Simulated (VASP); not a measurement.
# Tl (I4/mmm) in VASP: a series of runs

Tl is run at these levels: PBEsol; tasks: single point.

All numbers are computed with VASP 6.6.1; they aren't measurements. Logs are shortened: lines on timing, memory, paths and dates and some standing lists are left out, and cuts for length are marked.

## (1) The cell of the first run

Symmetry: I4/mmm, No. 139, tetragonal system. Conventional cell: a = 3.360 Å, b = 3.360 Å, c = 5.020 Å, α = 90.00°, β = 90.00°, γ = 90.00°. Within 4.4 Å of Tl (site symmetry 4/mmm) lie 12 Tl at 3.36 to 3.46 Å.

## (2) Single point, PBEsol

INCAR

```
SYSTEM = Tl
  PREC = Accurate
  ENCUT = 520
  EDIFF = 1E-6
  ISMEAR = 0
  SIGMA = 0.1
  LREAL = .FALSE.
  LASPH = .TRUE.
  NELM = 100
  ALGO = Fast
  ISIF = 2
  LWAVE = .FALSE.
  LCHARG = .TRUE.
  GGA = PS
  LELF = .TRUE.
  LVHAR = .TRUE.
  NBANDS = 12
```

KPOINTS

```
Automatic mesh
0
G
  22 22 22
  0 0 0
```

POSCAR

```
Tl
1.0
   -1.6801291768      1.6801291768      2.5098866071
    1.6801291768     -1.6801291768      2.5098866071
    1.6801291768      1.6801291768     -2.5098866071
Tl
1
Direct
    0.0000000000      0.0000000000      0.0000000000
```

Potentials or basis: VASP PAW PBE potentials, release 64 (Tl_d).

The run is started by

```bash
$ cat potpaw_PBE.64/Tl_d/POTCAR > POTCAR
$ mpirun -np 1 vasp_std > vasp.out
```

OUTCAR:

```text
SYSTEM = Tl
   PREC = Accurate
   ENCUT = 520
   EDIFF = 1E-6
   ISMEAR = 0
   LREAL = .FALSE.
   LASPH = .TRUE.
   NELM = 100
   ISIF = 2
   GGA = PS

 ion  position               nearest neighbor table
   1  0.000  0.000  0.000-

  LATTYP: Found a body centered tetragonal cell.
 ALAT       =     3.3602583536
 C/A-ratio  =     1.4938652586

  Lattice vectors:

 A1 = (  -1.6801291768,   1.6801291768,   2.5098866071)
 A2 = (   1.6801291768,  -1.6801291768,   2.5098866071)
 A3 = (   1.6801291768,   1.6801291768,  -2.5098866071)

Analysis of symmetry for initial positions (statically):
=====================================================================
 Subroutine PRICEL returns:
 Original cell was already a primitive cell.

 Routine SETGRP: Setting up the symmetry group for a
 body centered tetragonal supercell.

 Subroutine GETGRP returns: Found 16 space group operations
 (whereof 16 operations were pure point group operations)
 out of a pool of 16 trial point group operations.

The static configuration has the point symmetry D_4h.

Analysis of symmetry for dynamics (positions and initial velocities):
=====================================================================
 Subroutine PRICEL returns:
 Original cell was already a primitive cell.

 Routine SETGRP: Setting up the symmetry group for a
 body centered tetragonal supercell.

 Subroutine GETGRP returns: Found 16 space group operations
 (whereof 16 operations were pure point group operations)
 out of a pool of 16 trial point group operations.

The dynamic configuration has the point symmetry D_4h.

 Subroutine INISYM returns: Found 16 space group operations
 (whereof 16 operations are pure point group operations),
 and found     1 'primitive' translations

----------------------------------------------------------------------------------------

                                     Primitive cell

  volume of cell :      28.3400

  direct lattice vectors                    reciprocal lattice vectors
    -1.680129177  1.680129177  2.509886607     0.000000000  0.297596165  0.199212187
     1.680129177 -1.680129177  2.509886607     0.297596165  0.000000000  0.199212187
     1.680129177  1.680129177 -2.509886607     0.297596165  0.297596165  0.000000000

  length of vectors
     3.456182704  3.456182704  3.456182704     0.358118658  0.358118658  0.420864533

  position of ions in fractional coordinates (direct lattice)
     0.000000000  0.000000000  0.000000000

  ion indices of the primitive-cell ions
   primitive index   ion index
                 1           1

----------------------------------------------------------------------------------------

 KPOINTS: Automatic mesh

Automatic generation of k-mesh.
 Grid dimensions read from file:
 generate k-points for:   22   22   22

 Generating k-lattice:

  Cartesian coordinates                     Fractional coordinates (reciprocal lattice)
     0.000000000  0.013527098  0.009055099     0.045454545 -0.000000000  0.000000000
     0.013527098  0.000000000  0.009055099    -0.000000000  0.045454545  0.000000000
     0.013527098  0.013527098  0.000000000     0.000000000  0.000000000  0.045454545

  Length of vectors
     0.016278121  0.016278121  0.019130206

  Shift w.r.t. Gamma in fractional coordinates (k-lattice)
     0.000000000  0.000000000  0.000000000

 Subroutine IBZKPT returns following result:
 ===========================================

 Found    834 irreducible k-points:

 Following reciprocal coordinates:
            Coordinates               Weight
  0.000000  0.000000  0.000000      1.000000
  0.045455 -0.000000  0.000000      8.000000
  0.090909 -0.000000  0.000000      8.000000
  0.136364  0.000000  0.000000      8.000000
  0.181818  0.000000  0.000000      8.000000
  0.227273 -0.000000  0.000000      8.000000
[... 16 lines left out ...]
  0.500000  0.045455  0.000000     16.000000
 -0.454545  0.045455  0.000000     16.000000
 [... further k-points ...]
   k-points           NKPTS =    834   k-points in BZ     NKDIM =    834   number of bands    NBANDS=     12
   number of dos      NEDOS =    301   number of ions     NIONS =      1
   total plane-waves  NPLWV =  21952
   dimension x,y,z NGX =    28 NGY =   28 NGZ =   28
   dimension x,y,z NGXF=    56 NGYF=   56 NGZF=   56
   ions per type =               1
   NGX,Y,Z   is equivalent  to a cutoff of  13.47, 13.47, 13.47 a.u.
   NGXF,Y,Z  is equivalent  to a cutoff of  26.94, 26.94, 26.94 a.u.
 SYSTEM =  Tl
   PREC   = accura    normal or accurate (medium, high low for compatibility)
   ISTART =      0    job   : 0-new  1-cont  2-samecut
   ICHARG =      2    charge: 1-file 2-atom 10-const
   ISPIN  =      1    spin polarized calculation?
   LNONCOLLINEAR =      F non collinear calculations
   LSORBIT =      F    spin-orbit coupling
   LASPH  =      T    aspherical Exc in radial PAW
   ENCUT  =  520.0 eV  38.22 Ry    6.18 a.u.   6.43  6.43  6.43*2*pi/ulx,y,z
   NELM   =    100;   NELMIN=  2; NELMDL= -5     # of ELM steps
   EDIFF  = 0.1E-05   stopping-criterion for ELM
   LREAL  =      F    real-space projection
   EDIFFG = 0.1E-04   stopping-criterion for IOM
   NSW    =      0    number of steps for IOM
   IBRION =     -1    ionic relax: 0-MD 1-quasi-New 2-CG
   NFREE  =      0    steps in history (QN), initial steepest desc. (CG)
   ISIF   =      2    stress and relaxation
   ISYM   =      2    0-nonsym 1-usesym 2-fastsym
   POTIM  = 0.5000    time-step for ionic-motion
   TEBEG  =    0.0;   TEEND  =   0.0 temperature during run
   PSTRESS=    0.0 pullay stress
   NELECT =      13.0000    total number of electrons
   NUPDOWN=      -1.0000    fix difference up-down
   EMIN   =  10.00;   EMAX   =-10.00  energy-range for DOS
   EFERMI =   0.00;   METHOD = LEGACY
   ISMEAR =     0;   SIGMA  =   0.10  broadening in eV -4-tet -1-fermi 0-gaus
   EFERMI_NEDOS =   21; number of points for ismear=-14 and -15
   IALGO  =     68    algorithm
   IMIX   =      4    mixing-type and parameters
     AMIX     =   0.40;   BMIX     =  1.00
     AMIX_MAG =   1.60;   BMIX_MAG =  1.00
  volume/ion in A,a.u.               =      28.34       191.25
  Fermi-wavevector in a.u.,A,eV,Ry     =   1.262572  2.385915 21.688883  1.594088
  Thomas-Fermi vector in A             =   2.395973
   LORBIT       =      0    0 simple, 1 ext, 2 COOP (PROOUT), +10 PAW based schemes
   GGA     = PS    functional components
   LHFCALC =     F    Hartree Fock is set to
   AEXX    =    0.0000 exact exchange contribution
   IVDW    =     0    specifies the selected vdW correction
   LEPSILON=     F    determine dielectric tensor
   LRPA    =     F    only Hartree local field effects (RPA)
 non-spin polarized calculation
 RMM-DIIS sequential band-by-band and
 Gauss-broadening in eV      SIGMA  =   0.10
  energy-cutoff  :      520.00
  volume of cell :       28.34
 maximum number of plane-waves:       783
 NGX is ok and might be reduce to    28

 number of electron      13.0000001 magnetization

 Free energy of the ion-electron system (eV)
  ---------------------------------------------------
  ext. energy  EPLUGINS =         0.00000000
  ---------------------------------------------------
  free energy    TOTEN  =        -2.61825482 eV

  energy without entropy =       -2.61597389  energy(sigma->0) =       -2.61711436

 E-fermi :   6.3985     XC(G=0): -10.4126

 val. band max:        6.3918000798   @ k =  -0.4545   0.5000   0.1818
 cond. band min:       6.4002852848   @ k =  -0.4091  -0.4545   0.1818
 fundamental gap:      0.0084852050
 Fermi energy:         6.3984920109

 k-point     1 :       0.0000    0.0000    0.0000
  band No.  band energies     occupation
      1      -5.1620      2.00000
      2      -5.0350      2.00000
      3      -5.0350      2.00000
      4      -4.8536      2.00000
      5      -4.7354      2.00000
      6      -3.6515      2.00000
      7      16.8016      0.00000
      8      16.8016      0.00000
      9      16.9434      0.00000
     10      17.4543      0.00000
     11      20.9170      0.00000
     12      21.5873      0.00000

 k-point     2 :       0.0455   -0.0000    0.0000
  band No.  band energies     occupation
      1      -5.1573      2.00000
      2      -5.0351      2.00000
      3      -5.0293      2.00000
      4      -4.8535      2.00000
      5      -4.7375      2.00000
      6      -3.6069      2.00000
      7      16.2295      0.00000
      8      16.7659      0.00000
      9      16.8351      0.00000
     10      17.4232      0.00000
     11      21.0845      0.00000
     12      21.4590      0.00000

 k-point     3 :       0.0909   -0.0000    0.0000
  band No.  band energies     occupation
      1      -5.1462      2.00000
      2      -5.0363      2.00000
      3      -5.0138      2.00000
      4      -4.8515      2.00000
      5      -4.7428      2.00000
      6      -3.4712      2.00000
      7      14.9002      0.00000
      8      16.6325      0.00000
      9      16.6646      0.00000
     10      17.4131      0.00000
     11      20.8825      0.00000
     12      21.5098      0.00000
[... 286 lines left out ...]
 k-point    23 :       0.5000    0.0455    0.0000
  band No.  band energies     occupation
      1      -5.2893      2.00000
      2      -5.1102      2.00000
      3      -5.0173      2.00000
      4      -4.5740      2.00000
      5      -4.5164      2.00000
      6       1.1499      2.00000
      7       3.6022      2.00000
      8      13.9539      0.00000
      9      14.9185      0.00000
     10      16.8080      0.00000
     11      18.8347      0.00000
     12      20.4854      0.00000

 k-point    24 :      -0.4545    0.0455    0.0000
  band No.  band energies     occupation
      1      -5.2808      2.00000
      2      -5.1049      2.00000
      3      -5.0127      2.00000
      4      -4.5922      2.00000
      5      -4.5268      2.00000
      6       0.6227      2.00000
      7       4.2724      2.00000
      8      13.9759      0.00000
      9      15.0325      0.00000
     10      16.8609      0.00000
     11      18.9330      0.00000
     12      20.5220      0.00000

 [... further k-points ...]

------------------------ aborting loop because EDIFF is reached ----------------------------------------

  FORCE on cell =-STRESS in cart. coord.  units (eV):
  Direction    XX          YY          ZZ          XY          YZ          ZX
  --------------------------------------------------------------------------------------
  -------------------------------------------------------------------------------------
  Total       -0.0106635     -0.0106635     -0.0140326      0.0000000      0.0000000      0.0000000
  in kB       -0.6028502     -0.6028502     -0.7933192      0.0000000      0.0000000      0.0000000
  external PRESSURE =      -0.6663399 kB  Pullay stress =       0.0000000 kB

 VOLUME and BASIS-vectors are now :
 -----------------------------------------------------------------------------
  energy-cutoff  :      520.00
  volume of cell :       28.34
      direct lattice vectors                 reciprocal lattice vectors
    -1.680129177  1.680129177  2.509886607     0.000000000  0.297596165  0.199212187
     1.680129177 -1.680129177  2.509886607     0.297596165  0.000000000  0.199212187
     1.680129177  1.680129177 -2.509886607     0.297596165  0.297596165  0.000000000

 POSITION                                       TOTAL-FORCE (eV/Angst)
 -----------------------------------------------------------------------------------
      0.00000      0.00000      0.00000        -0.000000      0.000000      0.000000
 -----------------------------------------------------------------------------------
    total drift:                                0.000000     -0.000000     -0.000000

  FREE ENERGIE OF THE ION-ELECTRON SYSTEM (eV)
  ---------------------------------------------------
  free  energy   TOTEN  =        -2.6182548233 eV

  energy  without entropy=       -2.6159738950  energy(sigma->0) =       -2.61711436
```

Wall time 3.7 min (1 thread of AMD EPYC 7R13, shared host); peak memory 0.38 GiB.

What came out:

```yaml
Free_energy: -2.6183 eV
Pressure: -0.1 GPa
Band_gap_on_the_k_mesh: zero (an odd number of electrons rules out a gap without spin polarisation)
```

Levels at points of the mesh, in eV from the Fermi level:
| k point | band 4 | band 5 | band 6 | band 7 | band 8 | band 9 |
| --- | --- | --- | --- | --- | --- | --- |
| (0.00, 0.00, 0.00) | -11.25 | -11.13 | -10.05 | 10.40 | 10.40 | 10.54 |
| (0.50, 0.00, 0.00) | -10.96 | -10.91 | -5.23 | -2.90 | 7.72 | 8.87 |
| (0.50, 0.50, 0.00) | -10.91 | -10.82 | -3.25 | -1.62 | 3.76 | 4.07 |
| (0.50, 0.50, 0.50) | -10.88 | -10.88 | -4.01 | -2.13 | 4.62 | 4.62 |

Caveat: the PAW data sets were made with another functional, which shifts forces and pressure a little; spin-orbit coupling is left out, which moves the levels of the heavy elements.

## (3) Single point, PBEsol

INCAR

```
  PREC = Accurate
  ENCUT = 520
  EDIFF = 1E-6
  ISMEAR = 0
  SIGMA = 0.1
  LREAL = F
  LASPH = T
  NELM = 100
  ALGO = Fast
  ISIF = 2
  LWAVE = F
  LCHARG = T
  GGA = PS
  LELF = T
  LVHAR = T
  NBANDS = 12
```

KPOINTS

```
regular mesh
0
Gamma
  24 24 24
```

POSCAR

```
Tl
1.0
   -1.6839472082      1.6839472082      2.4956055230
    1.6839472082     -1.6839472082      2.4956055230
    1.6839472082      1.6839472082     -2.4956055230
Tl
1
Direct
    0.0000000000      0.0000000000      0.0000000000
```

Potentials or basis: VASP PAW PBE potentials, release 64 (Tl_d).

The run is started by

```bash
$ cat potpaw_PBE.64/Tl_d/POTCAR > POTCAR
$ mpirun -np 1 vasp_std > vasp.out
```

Wall time 4.4 min (1 thread of AMD EPYC 7R13, shared host); peak memory 0.45 GiB.

It converged, with:

```yaml
Free_energy: -2.6182 eV
Pressure: 0.0 GPa
Band_gap_on_the_k_mesh: zero (an odd number of electrons rules out a gap without spin polarisation)
```

Levels at points of the mesh, in eV from the Fermi level:
```tsv
k point	band 3	band 4	band 5	band 6	band 7	band 8	band 9	band 10
(0.00, 0.00, 0.00)	-11.45	-11.26	-11.15	-10.07	10.40	10.40	10.53	11.04
(0.50, 0.00, 0.00)	-11.44	-10.97	-10.93	-5.25	-2.92	7.82	8.79	10.55
(0.50, 0.50, 0.00)	-10.97	-10.92	-10.84	-3.29	-1.66	3.81	4.06	7.42
(0.50, 0.50, 0.50)	-10.96	-10.89	-10.89	-3.95	-2.10	4.54	4.54	8.02
```

Caveat: the PAW data sets were made with another functional, which shifts forces and pressure a little; spin-orbit coupling is left out, which moves the levels of the heavy elements.
